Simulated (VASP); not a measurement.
Here is a VASP 6.6.1 calculation.

File INCAR:

```
SYSTEM = Hf3B4
ALGO = Normal
EDIFF = 1E-7
EDIFFG = -0.001
ENCUT = 640
GGA = PE
GGA_COMPAT = .False.
IBRION = 2
ISIF = 3
ISMEAR = 0
KPAR = 8
LASPH = .True.
LCHARG = .False.
LREAL = .False.
LWAVE = .False.
NELM = 120
NELMIN = 4
NSW = 80
PREC = Accurate
SIGMA = 0.1
```

Contents of KPOINTS:

```
k-points
0
Gamma
  12 12 12
  0 0 0
```

File POSCAR:

```
Hf3B4
1.0
    1.5770886743      0.9105325707      9.6320459703
   -1.5770886743      0.9105325707      9.6320459703
    0.0000000000     -1.8210651413      9.6320459703
Hf B
3 4
Direct
    0.0000000000      0.0000000000      0.0000000000
    0.1200264340      0.1200264340      0.1200264340
    0.8799735660      0.8799735660      0.8799735660
    0.3941467123      0.3941467123      0.3941467123
    0.7270293648      0.7270293648      0.7270293648
    0.6058532877      0.6058532877      0.6058532877
    0.2729706352      0.2729706352      0.2729706352
```

Potentials or basis: VASP PAW PBE potentials, release 64 (Hf_pv, B).

Command:

```console
$ cat potpaw_PBE.64/Hf_pv/POTCAR potpaw_PBE.64/B/POTCAR > POTCAR
$ mpirun -np 8 vasp_std > vasp.out
```

(1) What does it give for the band gap on the k mesh?

(2) Estimate the relaxed volume.

(3) Predict the relaxed cell.

(4) Estimate the space group after relaxing (to 0.1 Å).

Results:

(1) zero (bands 21 and 22 overlap by 1.67 eV).

(2) 11.83 Å³/atom.

(3) a = 9.801 Å, b = 9.801 Å, c = 9.801 Å, α = 18.50°, β = 18.50°, γ = 18.50°.

(4) R-3m (No. 166).

Caveat: spin-orbit coupling is left out, which moves the levels of the heavy elements.

Run time: the PBE cell relaxation behind this (7 atoms in its input) took 37 min of wall time on 8 MPI ranks of AMD EPYC 9R45 (Zen 5). The host was shared with other jobs, which can slow a run.
